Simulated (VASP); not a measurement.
# Si3Sn2 (R-3m) in VASP: single point with PBE

Aim: the single point of Si3Sn2 with PBE.

Program: VASP 6.6.1. These are calculated values, not measurements. Logs are shortened: lines on timing, memory, paths and dates and some standing lists are left out, and cuts for length are marked.

## Step 1: The cell of the first run

The structure is trigonal, space group R-3m (No. 166). The conventional cell has a = 8.799 Å, b = 8.799 Å, c = 5.905 Å, α = 90.00°, β = 90.00°, γ = 120.00°. Within 3.4 Å of Si (site symmetry 2/m) lie 2 Sn at 2.60 Å and 4 Si at 3.21 Å. Sn (site symmetry 3m) has 3 Si at 2.60 Å and 2 Sn at 2.82 to 3.09 Å within 3.4 Å.

The cell was generated, and may not be a known phase.

## Step 2: Single point, PBE

INCAR reads:

```
PREC = Accurate
ENCUT = 500
EDIFF = 1E-6
ISMEAR = 0
SIGMA = 0.2
LREAL = False
LASPH = True
NELM = 120
ALGO = Normal
ISIF = 2
LWAVE = False
LCHARG = False
GGA = PE
NBANDS = 28
GGA_COMPAT = False
```

KPOINTS reads:

```
Automatic mesh
0
Gamma
  3 3 3
```

POSCAR reads:

```
Si3Sn2
1.0
    4.3993765327      2.5399812254      1.9682869404
   -4.3993765327      2.5399812254      1.9682869404
    0.0000000000     -5.0799624508      1.9682869404
Si Sn
3 2
Direct
    0.0000000000      0.5000000000      0.0000000000
    0.0000000000      0.0000000000      0.5000000000
    0.5000000000      0.0000000000      0.0000000000
    0.7383988172      0.7383988172      0.7383988172
    0.2616011828      0.2616011828      0.2616011828
```

Potentials or basis: VASP PAW PBE potentials, release 64 (Si, Sn_d).

Launch:

```console
$ cat potpaw_PBE.64/Si/POTCAR potpaw_PBE.64/Sn_d/POTCAR > POTCAR
$ mpirun -np 1 vasp_std > vasp.out
```

OUTCAR:

```text
PREC = Accurate
   ENCUT = 500
   EDIFF = 1E-6
   ISMEAR = 0
   LREAL = False
   LASPH = True
   NELM = 120
   ISIF = 2
   GGA = PE

 ion  position               nearest neighbor table
   1  0.000  0.500  0.000-   4 2.60   5 2.60
   2  0.000  0.000  0.500-   4 2.60   5 2.60
   3  0.500  0.000  0.000-   4 2.60   5 2.60
   4  0.738  0.738  0.738-   2 2.60   1 2.60   3 2.60   5 2.82   5 3.09
   5  0.262  0.262  0.262-   2 2.60   1 2.60   3 2.60   4 2.82   4 3.09

  LATTYP: Found a trigonal (rhomboedric) cell.
 ALAT       =     5.4479511728
 COS(alpha) =    -0.3042049681

  Lattice vectors:

 A1 = (   4.3993765327,   2.5399812254,   1.9682869404)
 A2 = (  -4.3993765327,   2.5399812254,   1.9682869404)
 A3 = (   0.0000000000,  -5.0799624508,   1.9682869404)

Analysis of symmetry for initial positions (statically):
=====================================================================
 Subroutine PRICEL returns:
 Original cell was already a primitive cell.

 Routine SETGRP: Setting up the symmetry group for a
 trigonal (rhombohedral) supercell.

 Subroutine GETGRP returns: Found 12 space group operations
 (whereof 12 operations were pure point group operations)
 out of a pool of 12 trial point group operations.

The static configuration has the point symmetry D_3d.

Analysis of symmetry for dynamics (positions and initial velocities):
=====================================================================
 Subroutine PRICEL returns:
 Original cell was already a primitive cell.

 Routine SETGRP: Setting up the symmetry group for a
 trigonal (rhombohedral) supercell.

 Subroutine GETGRP returns: Found 12 space group operations
 (whereof 12 operations were pure point group operations)
 out of a pool of 12 trial point group operations.

The dynamic configuration has the point symmetry D_3d.

 Subroutine INISYM returns: Found 12 space group operations
 (whereof 12 operations are pure point group operations),
 and found     1 'primitive' translations

----------------------------------------------------------------------------------------

                                     Primitive cell
[... 72 lines left out ...]
   ISPIN  =      1    spin polarized calculation?
   LNONCOLLINEAR =      F non collinear calculations
   LSORBIT =      F    spin-orbit coupling
   LASPH  =      T    aspherical Exc in radial PAW
   ENCUT  =  500.0 eV  36.75 Ry    6.06 a.u.   9.93  9.93  9.93*2*pi/ulx,y,z
   NELM   =    120;   NELMIN=  2; NELMDL= -5     # of ELM steps
   EDIFF  = 0.1E-05   stopping-criterion for ELM
   LREAL  =      F    real-space projection
   EDIFFG = 0.1E-04   stopping-criterion for IOM
   NSW    =      0    number of steps for IOM
   IBRION =     -1    ionic relax: 0-MD 1-quasi-New 2-CG
   NFREE  =      0    steps in history (QN), initial steepest desc. (CG)
   ISIF   =      2    stress and relaxation
   ISYM   =      2    0-nonsym 1-usesym 2-fastsym
   POTIM  = 0.5000    time-step for ionic-motion
   TEBEG  =    0.0;   TEEND  =   0.0 temperature during run
   PSTRESS=    0.0 pullay stress
   NELECT =      40.0000    total number of electrons
   NUPDOWN=      -1.0000    fix difference up-down
   EMIN   =  10.00;   EMAX   =-10.00  energy-range for DOS
   EFERMI =   0.00;   METHOD = LEGACY
   ISMEAR =     0;   SIGMA  =   0.20  broadening in eV -4-tet -1-fermi 0-gaus
   EFERMI_NEDOS =   21; number of points for ismear=-14 and -15
   IALGO  =     38    algorithm
   IMIX   =      4    mixing-type and parameters
     AMIX     =   0.40;   BMIX     =  1.00
     AMIX_MAG =   1.60;   BMIX_MAG =  1.00
  volume/ion in A,a.u.               =      26.39       178.11
  Fermi-wavevector in a.u.,A,eV,Ry     =   1.099700  2.078132 16.454084  1.209341
  Thomas-Fermi vector in A             =   2.236099
   LORBIT       =      0    0 simple, 1 ext, 2 COOP (PROOUT), +10 PAW based schemes
   GGA     = PE    functional components
   LHFCALC =     F    Hartree Fock is set to
   AEXX    =    0.0000 exact exchange contribution
   IVDW    =     0    specifies the selected vdW correction
   LEPSILON=     F    determine dielectric tensor
   LRPA    =     F    only Hartree local field effects (RPA)
 non-spin polarized calculation
 Gauss-broadening in eV      SIGMA  =   0.20
  energy-cutoff  :      500.00
  volume of cell :      131.97
 maximum number of plane-waves:      3370
   NGX = 19   NGY = 19   NGZ = 19

 number of electron      39.9999980 magnetization

 Free energy of the ion-electron system (eV)
  ---------------------------------------------------
  ext. energy  EPLUGINS =         0.00000000
  ---------------------------------------------------
  free energy    TOTEN  =       -19.83369098 eV

  energy without entropy =      -19.75787894  energy(sigma->0) =      -19.79578496

 E-fermi :   5.5905     XC(G=0):  -9.2548

 val. band max:        5.5329336021   @ k =   0.3333   0.0000   0.0000
 cond. band min:       5.6753227739   @ k =  -0.3333   0.3333   0.0000
 fundamental gap:      0.1423891719
 Fermi energy:         5.5905198676

 k-point     1 :       0.0000    0.0000    0.0000
  band No.  band energies     occupation
      1     -16.4170      2.00000
      2     -16.2144      2.00000
      3     -16.2144      2.00000
      4     -16.1455      2.00000
      5     -16.1455      2.00000
      6     -16.1141      2.00000
[... 175 lines left out ...]
     27       9.7983      0.00000
     28      10.5060      0.00000

------------------------ aborting loop because EDIFF is reached ----------------------------------------

  FORCE on cell =-STRESS in cart. coord.  units (eV):
  Direction    XX          YY          ZZ          XY          YZ          ZX
  --------------------------------------------------------------------------------------
  -------------------------------------------------------------------------------------
  Total       -0.0233976     -0.0233976      0.1655669      0.0000000      0.0000000      0.0000000
  in kB       -0.2840673     -0.2840673      2.0101233      0.0000000      0.0000000      0.0000000
  external PRESSURE =       0.4806629 kB  Pullay stress =       0.0000000 kB

 VOLUME and BASIS-vectors are now :
 -----------------------------------------------------------------------------
  energy-cutoff  :      500.00
  volume of cell :      131.97
      direct lattice vectors                 reciprocal lattice vectors
     4.399376533  2.539981225  1.968286940     0.113652468  0.065617283  0.169352002
    -4.399376533  2.539981225  1.968286940    -0.113652468  0.065617283  0.169352002
     0.000000000 -5.079962451  1.968286940     0.000000000 -0.131234566  0.169352002

 POSITION                                       TOTAL-FORCE (eV/Angst)
 -----------------------------------------------------------------------------------
     -2.19969      1.26999      0.98414         0.000000      0.000000      0.000000
      0.00000     -2.53998      0.98414         0.000000      0.000000      0.000000
      2.19969      1.26999      0.98414         0.000000      0.000000      0.000000
      0.00000      0.00000      4.36014         0.000000      0.000000     -0.020923
      0.00000      0.00000      1.54472         0.000000     -0.000000      0.020923
 -----------------------------------------------------------------------------------
    total drift:                               -0.000000      0.000000     -0.000000

  FREE ENERGIE OF THE ION-ELECTRON SYSTEM (eV)
  ---------------------------------------------------
  free  energy   TOTEN  =       -19.8336909806 eV

  energy  without entropy=      -19.7578789387  energy(sigma->0) =      -19.79578496
```

OSZICAR:

```text
N       E                     dE             d eps       ncg     rms          rms(c)
DAV:   1     0.304909708036E+03    0.30491E+03   -0.18357E+04   348   0.165E+03
DAV:   2     0.183066415898E+02   -0.28660E+03   -0.27965E+03   336   0.426E+02
DAV:   3    -0.184181607437E+02   -0.36725E+02   -0.35926E+02   412   0.138E+02
DAV:   4    -0.199394860412E+02   -0.15213E+01   -0.15134E+01   420   0.292E+01
DAV:   5    -0.199824258709E+02   -0.42940E-01   -0.42928E-01   472   0.516E+00    0.454E+00
DAV:   6    -0.198665698950E+02    0.11586E+00   -0.14725E-01   460   0.356E+00    0.264E+00
DAV:   7    -0.198325573654E+02    0.34013E-01   -0.12698E-01   432   0.255E+00    0.338E-01
DAV:   8    -0.198332072923E+02   -0.64993E-03   -0.19698E-02   392   0.118E+00    0.119E-01
DAV:   9    -0.198336093417E+02   -0.40205E-03   -0.14328E-03   432   0.224E-01    0.653E-02
DAV:  10    -0.198336707515E+02   -0.61410E-04   -0.14919E-04   424   0.707E-02    0.279E-02
DAV:  11    -0.198336929952E+02   -0.22244E-04   -0.48599E-05   384   0.562E-02    0.720E-03
DAV:  12    -0.198336909442E+02    0.20510E-05   -0.79836E-06   428   0.315E-02    0.344E-03
DAV:  13    -0.198336909806E+02   -0.36379E-07   -0.11694E-06   260   0.558E-03
   1 F= -.19833691E+02 E0= -.19795785E+02  d E =-.758120E-01
```

Run time: 13 s. Hardware: 1 thread of Intel Xeon 8481C, shared host; peak memory 0.23 GiB.

What came out:

```
Free energy            : -19.8337 eV
Pressure               : 0.0 GPa
Largest force          : 0.021 eV/Å
Band gap on the k mesh : zero (bands 20 and 21 overlap by 1.90 eV)
```

Forces on the atoms (eV/Å):
```
Si   0.000  0.000  0.000
Si   0.000  0.000  0.000
Si   0.000  0.000  0.000
Sn   0.000  0.000 -0.021
Sn   0.000  0.000  0.021
```

Stress tensor (GPa, compression positive):
```
-0.03  0.00  0.00
 0.00 -0.03  0.00
 0.00  0.00  0.20
```

Levels at points of the mesh, in eV from the Fermi level:
```csv
k point,band 18,band 19,band 20,band 21,band 22,band 23
"(0.00, 0.00, 0.00)",-2.82,-1.82,-1.82,-1.61,1.24,1.24
```

Caveat: the k points lie up to 0.45 Å⁻¹ apart, too coarse for converged energies and pressures of a metal; spin-orbit coupling is left out, which moves the levels of the heavy elements.

The gap in the log of VASP goes by the Fermi energy; the results here count the filled bands.